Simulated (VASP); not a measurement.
Hg, 2 atoms in the cell. It takes space group P2_1/m (No. 11, monoclinic). Conventional cell: a = 3.296 Å, b = 5.309 Å, c = 3.349 Å, α = 90.00°, β = 119.34°, γ = 90.00°. Within 4.2 Å of Hg (site symmetry m) lie 12 Hg at 3.19 to 3.36 Å. 

- Program: VASP 6.6.1
- Task: single point
- Functional: PBE
- Potentials or basis: VASP PAW PBE potentials, release 64 (Hg)
- Cutoff: 520 eV
- k mesh: 12 × 6 × 12
- Occupations: gaussian, width 0.05 eV
- Spin: no spin polarisation
- Dipole correction: no
- Further INCAR settings: ALGO = Fast; EDIFF = 1e-06; NBANDS = 19

Potentials or basis: VASP PAW PBE potentials, release 64 (Hg).

Command:

```bash
$ cat potpaw_PBE.64/Hg/POTCAR > POTCAR
$ mpirun -np 1 vasp_std > vasp.out
```

Hardware: 1 thread of Intel(R) Xeon(R) Platinum 8488C (Sapphire Rapids), on a shared host.

Question: Estimate the wall time of this run.

Answer: Wall time 3.2 min on 1 thread of Intel(R) Xeon(R) Platinum 8488C (Sapphire Rapids), on a shared host, peak memory 0.34 GiB. Counts: scf iterations 11, k points 296.
